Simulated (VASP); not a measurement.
# Mo2S4I in VASP: notebook

Mo2S4I is run at these levels: PBE, PBE+D3(BJ); tasks: single point.

All numbers are computed with VASP 6.6.1; they aren't measurements. Logs are shortened: lines on timing, memory, paths and dates and some standing lists are left out, and cuts for length are marked.

## Step 1: The cell of the first run

The cell holds a slab with vacuum, 14 atoms: a = 6.326 Å, b = 6.326 Å, c = 23.767 Å, α = 90.00°, β = 90.00°, γ = 120.00°.

## Step 2: Single point, PBE

File INCAR:

```
SYSTEM = Mo2S4I
  PREC = Accurate
  ENCUT = 520
  EDIFF = 1E-7
  ISMEAR = -1
  SIGMA = 0.05
  LREAL = .FALSE.
  LASPH = .TRUE.
  NELM = 100
  ALGO = Normal
  ISIF = 2
  LWAVE = .FALSE.
  LCHARG = .FALSE.
  LDIPOL = .TRUE.
  IDIPOL = 3
  DIPOL = 0.5 0.5 0.441
  GGA = PE
  NBANDS = 72
```

File KPOINTS:

```
Automatic mesh
0
G
  5 5 1
  0 0 0
```

File POSCAR:

```
Mo2S4I
1.0
    6.3260014271      0.0000000001      0.0000000000
   -3.1630007136      5.4784779402      0.0000000000
    0.0000000000      0.0000000000     23.7674933650
S Mo I
8 4 2
Direct
    0.6666666667      0.3333333333      0.3365941825
    0.6666666667      0.8333333333      0.3365941825
    0.1666666667      0.3333333333      0.3365941825
    0.1666666667      0.8333333333      0.3365941825
    0.6663952020      0.3336047980      0.4687035389
    0.6663952020      0.8327904039      0.4687035389
    0.1672095961      0.3336047980      0.4687035389
    0.1666666667      0.8333333333      0.4687271967
    0.3333010654      0.1666021307      0.4026230702
    0.3333010654      0.6666989346      0.4026230702
    0.8333333333      0.1666666667      0.4027507366
    0.8333978693      0.6666989346      0.4026230702
    0.5000000000      0.5000000000      0.6123762733
    0.5000000000      0.5000000000      0.7256674026
```

Potentials or basis: VASP PAW PBE potentials, release 64 (S, Mo_sv, I).

The run is started by

```bash
cat potpaw_PBE.64/S/POTCAR potpaw_PBE.64/Mo_sv/POTCAR potpaw_PBE.64/I/POTCAR > POTCAR
mpirun -np 1 vasp_std > vasp.out
```

OUTCAR:

```text
SYSTEM = Mo2S4I
   PREC = Accurate
   ENCUT = 520
   EDIFF = 1E-7
   ISMEAR = -1
   LREAL = .FALSE.
   LASPH = .TRUE.
   NELM = 100
   ISIF = 2
   GGA = PE

 ion  position               nearest neighbor table
   1  0.667  0.333  0.337-  12 2.41   9 2.41  11 2.41
   2  0.667  0.833  0.337-  12 2.41  10 2.41  11 2.41
   3  0.167  0.333  0.337-   9 2.41  10 2.41  11 2.41
   4  0.167  0.833  0.337-  10 2.41   9 2.41  12 2.41
   5  0.666  0.334  0.469-  12 2.41   9 2.41  11 2.41
   6  0.666  0.833  0.469-  12 2.41  10 2.41  11 2.41
   7  0.167  0.334  0.469-   9 2.41  10 2.41  11 2.41
   8  0.167  0.833  0.469-  10 2.41   9 2.41  12 2.41
   9  0.333  0.167  0.403-   4 2.41   7 2.41   5 2.41   3 2.41   1 2.41   8 2.41  10 3.16  12 3.16
                            11 3.16  11 3.16  10 3.16  12 3.16
  10  0.333  0.667  0.403-   4 2.41   7 2.41   6 2.41   3 2.41   2 2.41   8 2.41   9 3.16  12 3.16
                            11 3.16  11 3.16   9 3.16  12 3.16
  11  0.833  0.167  0.403-   5 2.41   6 2.41   7 2.41   1 2.41   2 2.41   3 2.41  12 3.16   9 3.16
                            10 3.16  10 3.16  12 3.16   9 3.16
  12  0.833  0.667  0.403-   4 2.41   6 2.41   5 2.41   2 2.41   1 2.41   8 2.41  10 3.16   9 3.16
                            11 3.16  11 3.16  10 3.16   9 3.16
  13  0.500  0.500  0.612-  14 2.69
  14  0.500  0.500  0.726-  13 2.69

  LATTYP: Found a hexagonal cell.
 ALAT       =     6.3260014271
 C/A-ratio  =     3.7571116034

  Lattice vectors:

 A1 = (   6.3260014271,   0.0000000001,   0.0000000000)
 A2 = (  -3.1630007136,   5.4784779402,   0.0000000000)
 A3 = (   0.0000000000,   0.0000000000,  23.7674933650)

Analysis of symmetry for initial positions (statically):
=====================================================================
 Subroutine PRICEL returns:
 Original cell was already a primitive cell.

 Routine SETGRP: Setting up the symmetry group for a
 hexagonal supercell.

 Subroutine GETGRP returns: Found  6 space group operations
 (whereof  2 operations were pure point group operations)
 out of a pool of 24 trial point group operations.

The static configuration has the point symmetry C_1h.
 The point group associated with its full space group is C_3v.

Analysis of symmetry for dynamics (positions and initial velocities):
=====================================================================
 Subroutine PRICEL returns:
 Original cell was already a primitive cell.

 Routine SETGRP: Setting up the symmetry group for a
 hexagonal supercell.

 Subroutine GETGRP returns: Found  6 space group operations
 (whereof  2 operations were pure point group operations)
 out of a pool of 24 trial point group operations.

The dynamic configuration has the point symmetry C_1h.
 The point group associated with its full space group is C_3v.

 Subroutine INISYM returns: Found  6 space group operations
 (whereof  2 operations are pure point group operations),
 and found     1 'primitive' translations

----------------------------------------------------------------------------------------

                                     Primitive cell

  volume of cell :     823.7067

  direct lattice vectors                    reciprocal lattice vectors
     6.326001427  0.000000000  0.000000000     0.158077739  0.091266225  0.000000000
    -3.163000714  5.478477940  0.000000000    -0.000000000  0.182532450  0.000000000
     0.000000000  0.000000000 23.767493365     0.000000000  0.000000000  0.042074273

  length of vectors
     6.326001427  6.326001427 23.767493365     0.182532450  0.182532450  0.042074273

  position of ions in fractional coordinates (direct lattice)
     0.666666667  0.333333333  0.336594183
     0.666666667  0.833333333  0.336594183
     0.166666667  0.333333333  0.336594183
     0.166666667  0.833333333  0.336594183
     0.666395202  0.333604798  0.468703539
     0.666395202  0.832790404  0.468703539
     0.167209596  0.333604798  0.468703539
     0.166666667  0.833333333  0.468727197
     0.333301065  0.166602131  0.402623070
     0.333301065  0.666698935  0.402623070
     0.833333333  0.166666667  0.402750737
     0.833397869  0.666698935  0.402623070
     0.500000000  0.500000000  0.612376273
     0.500000000  0.500000000  0.725667403

  ion indices of the primitive-cell ions
   primitive index   ion index
                 1           1
                 2           2
                 3           3
                 4           4
                 5           5
                 6           6
                 7           7
                 8           8
                 9           9
                10          10
                11          11
                12          12
                13          13
                14          14

----------------------------------------------------------------------------------------

 KPOINTS: Automatic mesh

Automatic generation of k-mesh.
 Grid dimensions read from file:
 generate k-points for:    5    5    1

 Generating k-lattice:

  Cartesian coordinates                     Fractional coordinates (reciprocal lattice)
     0.031615548  0.018253245  0.000000000     0.200000000 -0.000000000  0.000000000
    -0.000000000  0.036506490  0.000000000     0.000000000  0.200000000  0.000000000
     0.000000000  0.000000000  0.042074273     0.000000000  0.000000000  1.000000000

  Length of vectors
     0.036506490  0.036506490  0.042074273

  Shift w.r.t. Gamma in fractional coordinates (k-lattice)
     0.000000000  0.000000000  0.000000000

 Subroutine IBZKPT returns following result:
 ===========================================

 Found      5 irreducible k-points:

 Following reciprocal coordinates:
            Coordinates               Weight
  0.000000  0.000000  0.000000      1.000000
  0.200000 -0.000000  0.000000      6.000000
  0.400000 -0.000000  0.000000      6.000000
  0.200000  0.200000  0.000000      6.000000
  0.400000  0.200000  0.000000      6.000000
   k-points           NKPTS =      5   k-points in BZ     NKDIM =      5   number of bands    NBANDS=     72
   number of dos      NEDOS =    301   number of ions     NIONS =     14
   total plane-waves  NPLWV = 414720
   dimension x,y,z NGX =    48 NGY =   48 NGZ =  180
   dimension x,y,z NGXF=    96 NGYF=   96 NGZF=  360
   ions per type =               8   4   2
   NGX,Y,Z   is equivalent  to a cutoff of  12.61, 12.61, 12.59 a.u.
   NGXF,Y,Z  is equivalent  to a cutoff of  25.23, 25.23, 25.18 a.u.
 SYSTEM =  Mo2S4I
   PREC   = accura    normal or accurate (medium, high low for compatibility)
   ISTART =      0    job   : 0-new  1-cont  2-samecut
   ICHARG =      2    charge: 1-file 2-atom 10-const
   ISPIN  =      1    spin polarized calculation?
   LNONCOLLINEAR =      F non collinear calculations
   LSORBIT =      F    spin-orbit coupling
   LASPH  =      T    aspherical Exc in radial PAW
   ENCUT  =  520.0 eV  38.22 Ry    6.18 a.u.  11.76 11.76 44.19*2*pi/ulx,y,z
   NELM   =    100;   NELMIN=  2; NELMDL= -5     # of ELM steps
   EDIFF  = 0.1E-06   stopping-criterion for ELM
   LREAL  =      F    real-space projection
   EDIFFG = 0.1E-05   stopping-criterion for IOM
   NSW    =      0    number of steps for IOM
   IBRION =     -1    ionic relax: 0-MD 1-quasi-New 2-CG
   NFREE  =      0    steps in history (QN), initial steepest desc. (CG)
   ISIF   =      2    stress and relaxation
   ISYM   =      2    0-nonsym 1-usesym 2-fastsym
   POTIM  = 0.5000    time-step for ionic-motion
   TEBEG  =    0.0;   TEEND  =   0.0 temperature during run
   PSTRESS=    0.0 pullay stress
   NELECT =     118.0000    total number of electrons
   NUPDOWN=      -1.0000    fix difference up-down
   EMIN   =  10.00;   EMAX   =-10.00  energy-range for DOS
   EFERMI =   0.00;   METHOD = LEGACY
   ISMEAR =    -1;   SIGMA  =   0.05  broadening in eV -4-tet -1-fermi 0-gaus
   EFERMI_NEDOS =   21; number of points for ismear=-14 and -15
   IALGO  =     38    algorithm
   IMIX   =      4    mixing-type and parameters
     AMIX     =   0.40;   BMIX     =  1.00
     AMIX_MAG =   1.60;   BMIX_MAG =  1.00
  volume/ion in A,a.u.               =      58.84       397.05
  Fermi-wavevector in a.u.,A,eV,Ry     =   0.856600  1.618739  9.983455  0.733763
  Thomas-Fermi vector in A             =   1.973526
   LORBIT       =      0    0 simple, 1 ext, 2 COOP (PROOUT), +10 PAW based schemes
   GGA     = PE    functional components
   LHFCALC =     F    Hartree Fock is set to
   AEXX    =    0.0000 exact exchange contribution
   IVDW    =     0    specifies the selected vdW correction
   LEPSILON=     F    determine dielectric tensor
   LRPA    =     F    only Hartree local field effects (RPA)
 non-spin polarized calculation
  energy-cutoff  :      520.00
  volume of cell :      823.71
 maximum number of plane-waves:     22223
 NGX is ok and might be reduce to    48
   NGX = 23   NGY = 23   NGZ = 89

 dipolmoment           0.000000      0.000000     -0.001840 electrons x Angstroem

 number of electron     118.0000004 magnetization

 dipolmoment           0.000000      0.000000      0.032085 electrons x Angstroem

 Free energy of the ion-electron system (eV)
  ---------------------------------------------------
  ext. energy  EPLUGINS =         0.00000000
  ---------------------------------------------------
  free energy    TOTEN  =       -90.11786553 eV

  energy without entropy =      -90.11786506  energy(sigma->0) =      -90.11786530

 E-fermi :  -0.9921     XC(G=0):  -4.3566

 val. band max:       -1.7775738571   @ k =   0.0000   0.0000   0.0000
 cond. band min:      -0.2621334952   @ k =   0.4000   0.2000   0.0000
 fundamental gap:      1.5154403619
 Fermi energy:        -0.9921464576

 k-point     1 :       0.0000    0.0000    0.0000
  band No.  band energies     occupation
      1     -62.7418      2.00000
      2     -62.7063      2.00000
      3     -62.6962      2.00000
      4     -62.6962      2.00000
      5     -37.0587      2.00000
      6     -37.0587      2.00000
[... 63 lines left out ...]
     70       1.1445      0.00000
     71       1.9973      0.00000

 k-point     2 :       0.2000   -0.0000    0.0000
  band No.  band energies     occupation
      1     -62.7382      2.00000
      2     -62.7078      2.00000
      3     -62.6984      2.00000
      4     -62.6962      2.00000
      5     -37.0388      2.00000
      6     -37.0356      2.00000
[... 63 lines left out ...]
     70       1.1681      0.00000
     71       1.8509      0.00000

 k-point     3 :       0.4000   -0.0000    0.0000
  band No.  band energies     occupation
      1     -62.7294      2.00000
      2     -62.7140      2.00000
      3     -62.7010      2.00000
      4     -62.6962      2.00000
      5     -36.9972      2.00000
      6     -36.9920      2.00000
[... 63 lines left out ...]
     70       1.3138      0.00000
     71       1.3195      0.00000

 k-point     4 :       0.2000    0.2000    0.0000
  band No.  band energies     occupation
      1     -62.7319      2.00000
      2     -62.7106      2.00000
      3     -62.7032      2.00000
      4     -62.6949      2.00000
      5     -37.0122      2.00000
      6     -36.9757      2.00000
[... 63 lines left out ...]
     70       1.4070      0.00000
     71       1.4212      0.00000

 k-point     5 :       0.4000    0.2000    0.0000
  band No.  band energies     occupation
      1     -62.7253      2.00000
      2     -62.7146      2.00000
      3     -62.7067      2.00000
      4     -62.6940      2.00000
      5     -36.9769      2.00000
      6     -36.9445      2.00000
[... 63 lines left out ...]
     70       1.0503      0.00000
     71       1.1942      0.00000
 [bands above 71 left out]

------------------------ aborting loop because EDIFF is reached ----------------------------------------

 vacuum level on the upper side and lower side of the slab       (xc-potential included)        -0.074        -0.175

  FORCE on cell =-STRESS in cart. coord.  units (eV):
  Direction    XX          YY          ZZ          XY          YZ          ZX
  --------------------------------------------------------------------------------------
  -------------------------------------------------------------------------------------
  Total        2.3164472      2.3164472     -0.2587636      0.0000000      0.0000000     -0.0000000
  in kB        4.5056806      4.5056806     -0.5033165      0.0000000      0.0000000     -0.0000000
  external PRESSURE =       2.8360149 kB  Pullay stress =       0.0000000 kB

 VOLUME and BASIS-vectors are now :
 -----------------------------------------------------------------------------
  energy-cutoff  :      520.00
  volume of cell :      823.71
      direct lattice vectors                 reciprocal lattice vectors
     6.326001427  0.000000000  0.000000000     0.158077739  0.091266225  0.000000000
    -3.163000714  5.478477940  0.000000000    -0.000000000  0.182532450  0.000000000
     0.000000000  0.000000000 23.767493365     0.000000000  0.000000000  0.042074273

 POSITION                                       TOTAL-FORCE (eV/Angst)
 -----------------------------------------------------------------------------------
      3.16300      1.82616      8.00000         0.015142     -0.008742      0.017415
      1.58150      4.56540      8.00000        -0.000000      0.017484      0.017415
      0.00000      1.82616      8.00000        -0.015142     -0.008742      0.017415
     -1.58150      4.56540      8.00000        -0.000000      0.000000     -0.001897
      3.16042      1.82765     11.13991         0.000441     -0.000255     -0.012023
      1.58150      4.56242     11.13991        -0.000000      0.000510     -0.012023
      0.00258      1.82765     11.13991        -0.000441     -0.000255     -0.012023
     -1.58150      4.56540     11.14047        -0.000000      0.000000     -0.011944
      1.58150      0.91273      9.56934         0.000000     -0.000606     -0.001376
     -0.00031      3.65250      9.56934        -0.000525      0.000303     -0.001376
      4.74450      0.91308      9.57238        -0.000000      0.000000     -0.001885
      3.16331      3.65250      9.56934         0.000525      0.000303     -0.001376
      1.58150      2.73924     14.55465        -0.000000      0.000000      0.013641
      1.58150      2.73924     17.24730        -0.000000      0.000000     -0.009963
 -----------------------------------------------------------------------------------
    total drift:                               -0.000002      0.000001      0.000304

  FREE ENERGIE OF THE ION-ELECTRON SYSTEM (eV)
  ---------------------------------------------------
  free  energy   TOTEN  =       -90.1178655345 eV

  energy  without entropy=      -90.1178650595  energy(sigma->0) =      -90.11786530

 vacuum level on the upper side and lower side of the slab         4.017         3.914
```

Run time: 14 min. Hardware: 1 thread of Intel Xeon Platinum 8259CL at 2.50GHz (Skylake/Cascade Lake), shared host; peak memory 0.96 GiB.

What came out:

```yaml
Free_energy: -90.1179 eV
Largest_force: 0.025 eV/Å
Band_gap_on_the_k_mesh: 1.52 eV (least direct gap 1.56 eV)
```

Forces in eV/Å, atoms in the order of the input:
```
S    0.015 -0.009  0.017
S    0.000  0.017  0.017
S   -0.015 -0.009  0.017
S    0.000  0.000 -0.002
S    0.000  0.000 -0.012
S    0.000  0.001 -0.012
S    0.000  0.000 -0.012
S    0.000  0.000 -0.012
Mo   0.000 -0.001 -0.001
Mo  -0.001  0.000 -0.001
Mo   0.000  0.000 -0.002
Mo   0.001  0.000 -0.001
I    0.000  0.000  0.014
I    0.000  0.000 -0.010
```

Caveat: spin-orbit coupling is left out, which moves the levels of the heavy elements.

## Step 3: Single point, PBE+D3(BJ)

File INCAR:

```
PREC = Accurate ; ENCUT = 520
EDIFF = 1E-6 ; ISMEAR = -1
SIGMA = 0.05 ; LREAL = F
LASPH = T ; NELM = 80
ALGO = Normal ; ISIF = 2
LWAVE = F ; LCHARG = T
LDIPOL = T ; IDIPOL = 3
DIPOL = 0.5 0.5 0.438 ; GGA = PE
IVDW = 12 ; LELF = T
LVHAR = T ; LVACPOTAV = T
NBANDS = 72
```

File KPOINTS:

```
regular mesh
0
Gamma
  5 5 1
```

File POSCAR:

```
Mo2S4I
1.0
    6.3260014271      0.0000000001      0.0000000000
   -3.1630007136      5.4784779402      0.0000000000
    0.0000000000      0.0000000000     23.7674933650
S Mo I
8 4 2
Direct
    0.6666666667      0.3333333333      0.3365941825
    0.6666666667      0.8333333333      0.3365941825
    0.1666666667      0.3333333333      0.3365941825
    0.1666666667      0.8333333333      0.3365941825
    0.6664145891      0.3335854109      0.4681728596
    0.6664145891      0.8328291782      0.4681728596
    0.1671708218      0.3335854109      0.4681728596
    0.1666666667      0.8333333333      0.4684199896
    0.3332492001      0.1664984002      0.4023996311
    0.3332492001      0.6667507999      0.4023996311
    0.8333333333      0.1666666667      0.4024756563
    0.8335015998      0.6667507999      0.4023996311
    0.5000000000      0.5000000000      0.5957211075
    0.5000000000      0.5000000000      0.7093609548
```

Potentials or basis: VASP PAW PBE potentials, release 64 (S, Mo_sv, I).

The run is started by

```bash
cat potpaw_PBE.64/S/POTCAR potpaw_PBE.64/Mo_sv/POTCAR potpaw_PBE.64/I/POTCAR > POTCAR
mpirun -np 1 vasp_std > vasp.out
```

It took 12 min on 1 thread of Intel Xeon Platinum 8259CL at 2.50GHz (Skylake/Cascade Lake), shared host; peak memory 0.94 GiB.

Results (log left out):

```
Free energy                : -94.3416 eV
Largest force              : 0.028 eV/Å
Band gap on the k mesh     : 1.41 eV (least direct gap 1.45 eV)
Dispersion energy per atom : -0.304 eV
```

Forces in eV/Å, atoms in the order of the input:
```
S    0.013 -0.007  0.017
S    0.000  0.015  0.017
S   -0.013 -0.007  0.017
S    0.000  0.000  0.006
S   -0.001  0.001 -0.018
S    0.000 -0.001 -0.018
S    0.001  0.001 -0.018
S    0.000  0.000 -0.014
Mo   0.000  0.000  0.002
Mo   0.000  0.000  0.002
Mo   0.000  0.000  0.001
Mo   0.000  0.000  0.002
I    0.000  0.000  0.028
I    0.000  0.000 -0.024
```

Levels at points of the mesh, in eV from the valence-band top:
| k point | band 56 | band 57 | band 58 | band 59 | band 60 | band 61 | band 62 | band 63 |
| --- | --- | --- | --- | --- | --- | --- | --- | --- |
| (0.00, 0.00, 0.00) | -0.81 | -0.22 | 0.00 | 0.00 | 1.83 | 2.15 | 2.15 | 2.15 |

Caveat: spin-orbit coupling is left out, which moves the levels of the heavy elements.
